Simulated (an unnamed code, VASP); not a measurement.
**Be16CO in VASP and in the unnamed code**

```
CELL_PARAMETERS angstrom
4.52544 0.00000 0.00000
-2.26272 3.91914 0.00000
0.00000 0.00000 23.47617
ATOMIC_POSITIONS crystal
Be 0.33333 0.16667 0.17039
Be 0.33333 0.66667 0.17039
Be 0.83333 0.16667 0.17039
Be 0.83333 0.66667 0.17039
Be 0.16667 0.33333 0.24635
Be 0.16667 0.83333 0.24635
Be 0.66667 0.33333 0.24635
Be 0.66667 0.83333 0.24635
Be 0.33333 0.16667 0.32419
Be 0.33333 0.66667 0.32419
Be 0.83333 0.16667 0.32419
Be 0.83333 0.66667 0.32419
Be 0.16667 0.33333 0.40365
Be 0.16667 0.83333 0.40365
Be 0.66667 0.33333 0.40365
Be 0.66667 0.83333 0.40365
C 0.16667 0.33333 0.47351
O 0.24066 0.25934 0.51630
```

Alike in both runs: task single point; functional PBE; k mesh 6 × 6 × 1; occupations gaussian, width 0.1 eV; no spin polarisation.

|  | VASP | unnamed code |
| --- | --- | --- |
| version | VASP 6.6.1 | unnamed code |
| potentials or method | VASP PAW PBE potentials, release 64 (Be, C_h, O_h) | scalar-relativistic, plane waves, PAW |
| plane-wave cutoff (eV) | 1000 | 420 |
| valence electrons in the cell | 42 | 42 |

VASP gave:

```
gap on the k mesh at the Fermi level (eV) : none
rms of the force components (eV/Å)        : 0.386
```

Problem. What did the unnamed code give for the same quantities?

Solution. gap on the k mesh at the Fermi level (eV): none; rms of the force components (eV/Å): 0.388.

Atom by atom the forces differ by 0.010 eV/Å (rms over components). A gap of «none» marks a metal or a gap that the smearing closes.

Run times:

- unnamed code: 4.2 s of wall time on 4 threads of an AMD EPYC 7R13 (Zen 3), started by `dft run input.yaml --threads 4 --pin off --max-ram 12288MiB --backend cpu --events-out ev --progress --plain --runs-dir out`.

Each run was timed once on a shared host, so it is rough. A time includes anything else that the run computed. The unnamed code was a development build.
